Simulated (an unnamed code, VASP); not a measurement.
**CdF2: VASP beside the unnamed code**

The input POSCAR:

```
CdF2
1.0
    0.0000000000      2.6825809990      2.6825809990
    2.6825809990      0.0000000000      2.6825809990
    2.6825809990      2.6825809990      0.0000000000
Cd F
1 2
Direct
    0.0000000000      0.0000000000      0.0000000000
    0.2500000000      0.2500000000      0.2500000000
    0.7500000000      0.7500000000      0.7500000000
```

Contents of INCAR.step1:

```
PREC = Accurate ; ENCUT = 520
EDIFF = 1E-5 ; ISMEAR = 0
SIGMA = 0.01 ; LREAL = F
LASPH = T ; NELM = 100
ALGO = Normal ; ISIF = 2
LWAVE = T ; GGA = PE
NBANDS = 20
```

File INCAR.step2:

```
PREC = Accurate ; ENCUT = 520
EDIFF = 1E-6 ; ISMEAR = 0
SIGMA = 0.01 ; LREAL = F
LASPH = T ; NELM = 100
ALGO = Normal ; ISIF = 2
LWAVE = F ; LCHARG = T
GGA = PE ; LHFCALC = T
AEXX = 0.3 ; PRECFOCK = Normal
LELF = T ; LVHAR = T
ISTART = 1 ; NBANDS = 20
```

KPOINTS

```
regular mesh
0
Gamma
  4 4 4
```

Input for the unnamed code:

```yaml
crystal:
  lattice:
    - [0.0, 2.682580999, 2.682580999]
    - [2.682580999, 0.0, 2.682580999]
    - [2.682580999, 2.682580999, 0.0]
  atoms:
    - { symbol: Cd, position: [0.0, 0.0, 0.0] }
    - { symbol: F, position: [0.25, 0.25, 0.25] }
    - { symbol: F, position: [0.75, 0.75, 0.75] }
kpoints:
  mp_grid: { grid: [4, 4, 4] }
hamiltonian:
  xc: { exchange: pbe, correlation: pbe, exx: { coeff: 0.3 } }
scf:
  occupations: { method: fixed }
  n_extra_bands: 4
output:
  forces: true
  stress: true
  eigenvalues: true
```

Alike in both runs: task single point; functional PBE-based global hybrid with a share of 0.3 of exact exchange; k mesh 4 × 4 × 4; no spin polarisation.

```csv
,VASP,unnamed code
version,VASP 6.6.1,unnamed code
potentials or method,"VASP PAW PBE potentials, release 64 (Cd, F)",plane waves
plane-wave cutoff (eV),520,420
occupations,"gaussian, width 0.01 eV",fixed
valence electrons in the cell,26,34
```

The unnamed code gave:

| Property | Result |
| --- | --- |
| gap on the k mesh at the Fermi level (eV) | 6.61 |
| pressure (GPa) | 2.3 |

Problem. What did VASP give for the same quantities?

Solution. gap on the k mesh at the Fermi level (eV): 6.58; pressure (GPa): 3.2.

VASP's potentials were made for PBE, not for PBE-based global hybrid. VASP's potentials hold 26 valence electrons a cell and the unnamed code's 34, so a difference there can come from the potentials and not from the codes. The unnamed code's warnings: stress exchange threshold loose, stress scf threshold loose.

The k mesh is coarse, so the values compare programs but aren't converged.

Run times:

- unnamed code: 6.6 s of wall time on 4 threads of an Arm Neoverse N1, started by `dft run input.yaml --threads 4 --pin off --max-ram 3686MiB --backend cpu --events-out ev --progress --plain --runs-dir out`.

Each run was timed once on a host shared with other jobs, which can slow it. A run may also have computed things that aren't shown. The unnamed code was a development build.
